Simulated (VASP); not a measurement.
A run of VASP 6.6.1 is set up as follows.

File INCAR:

```
SYSTEM = Si
  PREC = Accurate
  ENCUT = 520
  EDIFF = 1E-6
  ISMEAR = 0
  SIGMA = 0.05
  LREAL = Auto
  LASPH = .TRUE.
  NELM = 100
  ALGO = Normal
  ISIF = 2
  LWAVE = .FALSE.
  LCHARG = .TRUE.
  LDIPOL = .TRUE.
  IDIPOL = 3
  DIPOL = 0.5 0.5 0.500
  GGA = PE
  IVDW = 12
  LELF = .TRUE.
  LVHAR = .TRUE.
  LVACPOTAV = .TRUE.
  NBANDS = 66
```

File KPOINTS:

```
Automatic mesh
0
G
  3 3 1
  0 0 0
```

Contents of POSCAR:

```
Si
1.0
    7.6671877233      0.0000000000      0.0000000000
   -3.8335938617      6.6399793440      0.0000000000
    0.0000000000      0.0000000000     23.0427616316
Si
24
Direct
    0.6666666667      0.3333333333      0.3471806083
    0.6666666667      0.8333333333      0.3471806083
    0.1666666667      0.3333333333      0.3471806083
    0.1666666667      0.8333333333      0.3471806083
    0.5000000000      0.5000000000      0.3811404731
    0.5000000000      0.0000000000      0.3811404731
    0.0000000000      0.5000000000      0.3811404731
    0.0000000000      0.0000000000      0.3811404731
    0.0000000000      0.5000000000      0.4830200676
    0.0000000000      0.0000000000      0.4830200676
    0.5000000000      0.5000000000      0.4830200676
    0.5000000000      0.0000000000      0.4830200676
    0.8333333333      0.6666666667      0.5159379449
    0.8333333333      0.1666666667      0.5159379449
    0.3333333333      0.6666666667      0.5159379449
    0.3333333333      0.1666666667      0.5159379449
    0.3333333333      0.6666666667      0.6207334514
    0.3333333333      0.1666666667      0.6207334514
    0.8333333333      0.6666666667      0.6207334514
    0.8333333333      0.1666666667      0.6207334514
    0.1666666667      0.8333333333      0.6503808392
    0.1666666667      0.3333333333      0.6503808392
    0.6666666667      0.8333333333      0.6503808392
    0.6666666667      0.3333333333      0.6503808392
```

Potentials or basis: VASP PAW PBE potentials, release 64 (Si).

Command:

```console
$ cat potpaw_PBE.64/Si/POTCAR > POTCAR
$ mpirun -np 1 vasp_std > vasp.out
```

Task: Predict the dispersion energy per atom.

Result: -0.274 eV.

Task: Predict the band gap on the k mesh.

Result: 0.08 eV.

Forces in eV/Å, atoms in the order of the input:
```
Si   0.000  0.000  0.445
Si   0.000  0.000  0.445
Si   0.000  0.000  0.445
Si   0.000  0.000  0.445
Si   0.000  0.000 -0.820
Si   0.000  0.000 -0.820
Si   0.000  0.000 -0.820
Si   0.000  0.000 -0.820
Si   0.000  0.000  0.408
Si   0.000  0.000  0.408
Si   0.000  0.000  0.408
Si   0.000  0.000  0.408
Si   0.000  0.000 -0.010
Si   0.000  0.000 -0.010
Si   0.000  0.000 -0.010
Si   0.000  0.000 -0.010
Si   0.000  0.000  0.002
Si   0.000  0.000  0.002
Si   0.000  0.000  0.002
Si   0.000  0.000  0.002
Si   0.000  0.000 -0.026
Si   0.000  0.000 -0.026
Si   0.000  0.000 -0.026
Si   0.000  0.000 -0.026
```

The PBE+D3(BJ) single point behind this (24 atoms in its input) took 32 min (wall time) on one MPI rank of Intel Xeon 8259CL. The host was shared with other jobs.
